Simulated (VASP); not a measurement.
# HgTe (P3_121) in VASP: a series of runs, part 2 of 2

VASP 6.6.1.

## 3. Single point, PBEsol

The input, INCAR:

```
PREC = Accurate
ENCUT = 520
EDIFF = 1E-6
ISMEAR = 0
SIGMA = 0.02
LREAL = False
LASPH = True
NELM = 100
ALGO = Normal
ISIF = 2
LWAVE = False
LCHARG = False
GGA = PS
NBANDS = 36
```

The input, KPOINTS:

```
Automatic mesh
0
Gamma
  12 12 4
```

The input, POSCAR:

```
HgTe
1.0
    4.6483001232      0.0000000000      0.0000000000
   -2.3241500616      4.0255459911      0.0000000000
    0.0000000000      0.0000000000      9.8839759033
Hg Te
3 3
Direct
    0.3559816755      0.3559816755      0.0000000000
    0.0000000000      0.6440183245      0.6666666667
    0.6440183245      0.0000000000      0.3333333333
    0.4682047599      0.4682047599      0.5000000000
    0.0000000000      0.5317952401      0.1666666667
    0.5317952401      0.0000000000      0.8333333333
```

Potentials or basis: VASP PAW PBE potentials, release 64 (Hg, Te).

The run is started by

```
cat potpaw_PBE.64/Hg/POTCAR potpaw_PBE.64/Te/POTCAR > POTCAR
mpirun -np 1 vasp_std > vasp.out
```

OUTCAR:

```text
PREC = Accurate
   ENCUT = 520
   EDIFF = 1E-6
   ISMEAR = 0
   LREAL = False
   LASPH = True
   NELM = 100
   ISIF = 2
   GGA = PS

 ion  position               nearest neighbor table
   1  0.356  0.356  0.000-   6 2.73   5 2.73   6 3.15   5 3.15   5 3.71   6 3.71
   2  0.000  0.644  0.667-   6 2.73   4 2.73   6 3.15   4 3.15   6 3.71   4 3.71
   3  0.644  0.000  0.333-   5 2.73   4 2.73   5 3.15   4 3.15   5 3.71   4 3.71
   4  0.468  0.468  0.500-   3 2.73   2 2.73   3 3.15   2 3.15   2 3.71   3 3.71
   5  0.000  0.532  0.167-   3 2.73   1 2.73   3 3.15   1 3.15   3 3.71   1 3.71
   6  0.532  0.000  0.833-   2 2.73   1 2.73   2 3.15   1 3.15   2 3.71   1 3.71

  LATTYP: Found a hexagonal cell.
 ALAT       =     4.6483001232
 C/A-ratio  =     2.1263635396

  Lattice vectors:

 A1 = (   4.6483001232,   0.0000000000,   0.0000000000)
 A2 = (  -2.3241500616,   4.0255459911,   0.0000000000)
 A3 = (   0.0000000000,   0.0000000000,   9.8839759033)

Analysis of symmetry for initial positions (statically):
=====================================================================
 Subroutine PRICEL returns:
 Original cell was already a primitive cell.

 Routine SETGRP: Setting up the symmetry group for a
 hexagonal supercell.

 Subroutine GETGRP returns: Found  6 space group operations
 (whereof  2 operations were pure point group operations)
 out of a pool of 24 trial point group operations.

The static configuration has the point symmetry C_2 .
 The point group associated with its full space group is D_3 .

Analysis of symmetry for dynamics (positions and initial velocities):
=====================================================================
 Subroutine PRICEL returns:
 Original cell was already a primitive cell.

 Routine SETGRP: Setting up the symmetry group for a
 hexagonal supercell.

 Subroutine GETGRP returns: Found  6 space group operations
 (whereof  2 operations were pure point group operations)
 out of a pool of 24 trial point group operations.

The dynamic configuration has the point symmetry C_2 .
 The point group associated with its full space group is D_3 .

 Subroutine INISYM returns: Found  6 space group operations
 (whereof  2 operations are pure point group operations),
 and found     1 'primitive' translations

----------------------------------------------------------------------------------------

                                     Primitive cell

  volume of cell :     184.9484

  direct lattice vectors                    reciprocal lattice vectors
     4.648300123  0.000000000  0.000000000     0.215132408  0.124206754  0.000000000
    -2.324150062  4.025545991  0.000000000     0.000000000  0.248413508  0.000000000
     0.000000000  0.000000000  9.883975903     0.000000000  0.000000000  0.101173861

  length of vectors
     4.648300123  4.648300123  9.883975903     0.248413508  0.248413508  0.101173861

  position of ions in fractional coordinates (direct lattice)
     0.355981675  0.355981675  0.000000000
     0.000000000  0.644018325  0.666666667
     0.644018325  0.000000000  0.333333333
     0.468204760  0.468204760  0.500000000
     0.000000000  0.531795240  0.166666667
     0.531795240  0.000000000  0.833333333

  ion indices of the primitive-cell ions
   primitive index   ion index
                 1           1
                 2           2
[... 28 lines left out ...]

 Found     69 irreducible k-points:

 Following reciprocal coordinates:
            Coordinates               Weight
  0.000000  0.000000  0.000000      1.000000
  0.083333  0.000000  0.000000      6.000000
  0.166667  0.000000  0.000000      6.000000
  0.250000  0.000000  0.000000      6.000000
  0.333333  0.000000  0.000000      6.000000
  0.416667  0.000000  0.000000      6.000000
[... 16 lines left out ...]
  0.166667  0.000000  0.250000      6.000000
  0.000000  0.166667  0.250000      6.000000
 [... further k-points ...]
   k-points           NKPTS =     69   k-points in BZ     NKDIM =     69   number of bands    NBANDS=     36
   number of dos      NEDOS =    301   number of ions     NIONS =      6
   total plane-waves  NPLWV = 103680
   dimension x,y,z NGX =    36 NGY =   36 NGZ =   80
   dimension x,y,z NGXF=    72 NGYF=   72 NGZF=  160
   ions per type =               3   3
   NGX,Y,Z   is equivalent  to a cutoff of  12.88, 12.88, 13.46 a.u.
   NGXF,Y,Z  is equivalent  to a cutoff of  25.75, 25.75, 26.91 a.u.
 SYSTEM =  unknown system
   PREC   = accura    normal or accurate (medium, high low for compatibility)
   ISTART =      0    job   : 0-new  1-cont  2-samecut
   ICHARG =      2    charge: 1-file 2-atom 10-const
   ISPIN  =      1    spin polarized calculation?
   LNONCOLLINEAR =      F non collinear calculations
   LSORBIT =      F    spin-orbit coupling
   LASPH  =      T    aspherical Exc in radial PAW
   ENCUT  =  520.0 eV  38.22 Ry    6.18 a.u.   8.64  8.64 18.38*2*pi/ulx,y,z
   NELM   =    100;   NELMIN=  2; NELMDL= -5     # of ELM steps
   EDIFF  = 0.1E-05   stopping-criterion for ELM
   LREAL  =      F    real-space projection
   EDIFFG = 0.1E-04   stopping-criterion for IOM
   NSW    =      0    number of steps for IOM
   IBRION =     -1    ionic relax: 0-MD 1-quasi-New 2-CG
   NFREE  =      0    steps in history (QN), initial steepest desc. (CG)
   ISIF   =      2    stress and relaxation
   ISYM   =      2    0-nonsym 1-usesym 2-fastsym
   POTIM  = 0.5000    time-step for ionic-motion
   TEBEG  =    0.0;   TEEND  =   0.0 temperature during run
   PSTRESS=    0.0 pullay stress
   NELECT =      54.0000    total number of electrons
   NUPDOWN=      -1.0000    fix difference up-down
   EMIN   =  10.00;   EMAX   =-10.00  energy-range for DOS
   EFERMI =   0.00;   METHOD = LEGACY
   ISMEAR =     0;   SIGMA  =   0.02  broadening in eV -4-tet -1-fermi 0-gaus
   EFERMI_NEDOS =   21; number of points for ismear=-14 and -15
   IALGO  =     38    algorithm
   IMIX   =      4    mixing-type and parameters
     AMIX     =   0.40;   BMIX     =  1.00
     AMIX_MAG =   1.60;   BMIX_MAG =  1.00
  volume/ion in A,a.u.               =      30.82       208.02
  Fermi-wavevector in a.u.,A,eV,Ry     =   1.086065  2.052366 16.048582  1.179537
  Thomas-Fermi vector in A             =   2.222193
   LORBIT       =      0    0 simple, 1 ext, 2 COOP (PROOUT), +10 PAW based schemes
   GGA     = PS    functional components
   LHFCALC =     F    Hartree Fock is set to
   AEXX    =    0.0000 exact exchange contribution
   IVDW    =     0    specifies the selected vdW correction
   LEPSILON=     F    determine dielectric tensor
   LRPA    =     F    only Hartree local field effects (RPA)
 non-spin polarized calculation
 Gauss-broadening in eV      SIGMA  =   0.02
  energy-cutoff  :      520.00
  volume of cell :      184.95
 maximum number of plane-waves:      5016
 NGX is ok and might be reduce to    36
   NGX = 17   NGY = 17   NGZ = 37

 number of electron      54.0000001 magnetization

 Free energy of the ion-electron system (eV)
  ---------------------------------------------------
  ext. energy  EPLUGINS =         0.00000000
  ---------------------------------------------------
  free energy    TOTEN  =       -12.85166793 eV

  energy without entropy =      -12.85166793  energy(sigma->0) =      -12.85166793

 E-fermi :   3.7935     XC(G=0):  -9.5642

 val. band max:        3.6641049326   @ k =   0.0000   0.0000   0.5000
 cond. band min:       3.9542274858   @ k =   0.0000   0.0000   0.0000
 fundamental gap:      0.2901225532
 Fermi energy:         3.7935018152

 k-point     1 :       0.0000    0.0000    0.0000
  band No.  band energies     occupation
      1      -8.5154      2.00000
      2      -7.5626      2.00000
      3      -7.5626      2.00000
      4      -3.7360      2.00000
      5      -3.7360      2.00000
      6      -3.4740      2.00000
[... 925 lines left out ...]
     35       8.6158      0.00000
     36       9.1866      0.00000

 [... further k-points ...]
[... 5 lines left out ...]
  --------------------------------------------------------------------------------------
  -------------------------------------------------------------------------------------
  Total       -1.0454998     -1.0454998      0.1995124     -0.0000000      0.0000000     -0.0000000
  in kB       -9.0569901     -9.0569901      1.7283425     -0.0000000      0.0000000     -0.0000000
  external PRESSURE =      -5.4618792 kB  Pullay stress =       0.0000000 kB

 VOLUME and BASIS-vectors are now :
 -----------------------------------------------------------------------------
  energy-cutoff  :      520.00
  volume of cell :      184.95
      direct lattice vectors                 reciprocal lattice vectors
     4.648300123  0.000000000  0.000000000     0.215132408  0.124206754  0.000000000
    -2.324150062  4.025545991  0.000000000     0.000000000  0.248413508  0.000000000
     0.000000000  0.000000000  9.883975903     0.000000000  0.000000000  0.101173861

 POSITION                                       TOTAL-FORCE (eV/Angst)
 -----------------------------------------------------------------------------------
      0.82735      1.43302      0.00000         0.002408      0.004170     -0.000000
     -1.49680      2.59253      6.58932         0.002408     -0.004170      0.000000
      2.99359      0.00000      3.29466        -0.004815     -0.000000     -0.000000
      1.08818      1.88478      4.94199        -0.015343     -0.026575     -0.000000
     -1.23597      2.14077      1.64733        -0.015343      0.026575     -0.000000
      2.47194      0.00000      8.23665         0.030686     -0.000000     -0.000000
 -----------------------------------------------------------------------------------
    total drift:                                0.000001      0.000002      0.000000

  FREE ENERGIE OF THE ION-ELECTRON SYSTEM (eV)
  ---------------------------------------------------
  free  energy   TOTEN  =       -12.8516679256 eV

  energy  without entropy=      -12.8516679256  energy(sigma->0) =      -12.85166793
```

OSZICAR:

```text
N       E                     dE             d eps       ncg     rms          rms(c)
DAV:   1     0.355641258864E+03    0.35564E+03   -0.23829E+04  4968   0.132E+03
DAV:   2     0.752524965754E+01   -0.34812E+03   -0.33527E+03  5296   0.304E+02
DAV:   3    -0.132898933058E+02   -0.20815E+02   -0.20595E+02  5924   0.723E+01
DAV:   4    -0.135916076959E+02   -0.30171E+00   -0.30123E+00  5968   0.759E+00
DAV:   5    -0.135951718745E+02   -0.35642E-02   -0.35641E-02  5608   0.891E-01    0.126E+01
DAV:   6    -0.128791966520E+02    0.71598E+00   -0.18672E+00  5396   0.118E+01    0.101E+01
DAV:   7    -0.128606802092E+02    0.18516E-01   -0.53273E-01  5412   0.321E+00    0.313E+00
DAV:   8    -0.128522185130E+02    0.84617E-02   -0.63970E-02  5296   0.199E+00    0.988E-01
DAV:   9    -0.128518297236E+02    0.38879E-03   -0.68840E-03  5404   0.652E-01    0.202E-01
DAV:  10    -0.128516588112E+02    0.17091E-03   -0.69071E-04  5364   0.234E-01    0.492E-02
DAV:  11    -0.128516788978E+02   -0.20087E-04   -0.28667E-04  5520   0.107E-01    0.677E-02
DAV:  12    -0.128516680231E+02    0.10875E-04   -0.45081E-05  5268   0.530E-02    0.316E-02
DAV:  13    -0.128516697144E+02   -0.16913E-05   -0.23845E-05  5352   0.278E-02    0.535E-02
DAV:  14    -0.128516677888E+02    0.19256E-05   -0.69576E-06  5184   0.205E-02    0.184E-02
DAV:  15    -0.128516679256E+02   -0.13684E-06   -0.83381E-07  2732   0.342E-03
   1 F= -.12851668E+02 E0= -.12851668E+02  d E =-.129703E-22
```

It took 16 min on 1 thread of AMD EPYC 7R43 (Zen 3), shared host; peak memory 0.5 GiB.

Results:

```yaml
Free_energy: -12.8517 eV
Pressure: -0.5 GPa
Largest_force: 0.031 eV/Å
Band_gap_on_the_k_mesh: 0.29 eV, indirect (least direct gap 0.32 eV)
```

Forces in eV/Å, atoms in the order of the input:
```
Hg   0.002  0.004  0.000
Hg   0.002 -0.004  0.000
Hg  -0.005  0.000  0.000
Te  -0.015 -0.027  0.000
Te  -0.015  0.027  0.000
Te   0.031  0.000  0.000
```

Levels at points of the mesh, in eV from the valence-band top:
```
           k point  band 24  band 25  band 26  band 27  band 28  band 29  band 30  band 31
(0.00, 0.00, 0.00)    -1.32    -0.33    -0.33    -0.03     0.29     1.86     1.86     2.94
(0.50, 0.00, 0.00)    -2.29    -1.48    -1.22    -0.90     0.80     1.24     1.79     2.64
(0.00, 0.00, 0.50)    -1.38    -0.39    -0.39     0.00     1.28     1.28     1.81     2.24
(0.50, 0.00, 0.50)    -2.12    -2.07    -1.28    -0.87     0.89     1.40     2.39     2.84
```

Caveat: the PAW data sets were made with another functional, which shifts forces and pressure a little; spin-orbit coupling is left out, which moves the levels of the heavy elements. A k mesh can miss the band edges.
